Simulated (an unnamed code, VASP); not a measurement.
**One calculation of Zr6GeRu, two programs**

```xyz
8
Lattice="5.4453 0.0000 0.0000 0.0000 5.4453 0.0000 0.0000 0.0000 5.4453" Properties=species:S:1:pos:R:3 pbc="T T T"
Zr    0.0000    2.7227    4.1053
Zr    2.7227    1.3400    0.0000
Zr    4.1053    0.0000    2.7227
Zr    0.0000    2.7227    1.3400
Zr    2.7227    4.1053    0.0000
Zr    1.3400    0.0000    2.7227
Ge    2.7227    2.7227    2.7227
Ru    0.0000    0.0000    0.0000
```

Alike in both runs: task single point; functional PBE; k mesh 4 × 4 × 4; occupations gaussian, width 0.2 eV; no spin polarisation.

|  | VASP | unnamed code |
| --- | --- | --- |
| version | VASP 6.6.1 | unnamed code |
| potentials or method | VASP PAW PBE potentials, release 64 (Zr_sv, Ge_d, Ru_pv) | scalar-relativistic, plane waves, PAW |
| plane-wave cutoff (eV) | 620 | 420 |
| valence electrons in the cell | 100 | 102 |

The unnamed code gave:

* gap on the k mesh at the Fermi level (eV): none
* pressure (GPa): 0.3
* rms of the force components (eV/Å): 0.030

**Question.** Estimate VASP's values.

**Answer.** gap on the k mesh at the Fermi level (eV): none; pressure (GPa): 0.4; rms of the force components (eV/Å): 0.029.

Atom by atom the forces differ by 0.001 eV/Å (rms over components). A gap of «none» marks a metal or a gap that the smearing closes. VASP's potentials hold 100 valence electrons a cell and the unnamed code's 102, so a difference there can come from the potentials and not from the codes.

Cost of the runs:

- unnamed code: 5.8 s of wall time on 1 thread of an Intel Xeon at 2.7 GHz, started by `dft run input.yaml --threads 1 --pin off --max-ram 2560MiB --backend cpu --events-out ev --progress --plain --runs-dir out`.

Each time is that of a single run on a shared host, so it is rough. A time includes anything else that the run computed. The unnamed code was a development build. These times show the scale of the cost.
